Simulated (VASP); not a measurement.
Input of a VASP 6.6.1 run:

INCAR

```
SYSTEM = GaAs
PREC = Accurate ; ENCUT = 500
EDIFF = 1E-6 ; ISMEAR = -5
SIGMA = 0.02 ; LREAL = .FALSE.
LASPH = .TRUE. ; NELM = 120
ALGO = Normal ; ISIF = 2
LWAVE = .FALSE. ; LCHARG = .FALSE.
GGA = PS ; NBANDS = 16
GGA_COMPAT = .FALSE.
```

Contents of KPOINTS:

```
regular mesh
0
G
  9 7 16
  0 0 0
```

POSCAR

```
GaAs
1.0
    3.8455650107     -0.0000000010     -0.0000801217
   -0.0000000014      5.4384501927     -0.0001308749
    1.9227387962     -2.7192755829      2.0529978685
Ga As
1 1
Direct
    0.0000153746      0.0055162964     -0.0000160407
    0.4999846254      0.7444837036      0.0000160407
```

Potentials or basis: VASP PAW PBE potentials, release 64 (Ga_d, As).

The run is started by

```bash
$ cat potpaw_PBE.64/Ga_d/POTCAR potpaw_PBE.64/As/POTCAR > POTCAR
$ mpirun -np 1 vasp_std > vasp.out
```

Problem. Predict the band gap on the k mesh.

Solution. 0.43 eV (least direct gap 0.50 eV).

Problem. What does it give for the pressure?

Solution. 4.4 GPa.

Stress tensor (GPa, compression positive):
```
7.58 0.00 0.00
0.00 5.45 0.00
0.00 0.00 0.19
```

Caveat: the stress differs along the axes, from 0 to 8 GPa; semilocal functionals underestimate gaps, and a narrow one can read as zero; the PAW data sets were made with another functional, which shifts forces and pressure a little. Expect the measured gap to be larger: semilocal functionals such as PBEsol lack the derivative discontinuity.

Time and hardware: the PBEsol single point behind this (2 atoms in its input) needed 12 min on one MPI rank of virtual AMD Turin. The host was shared, so the time is rough.
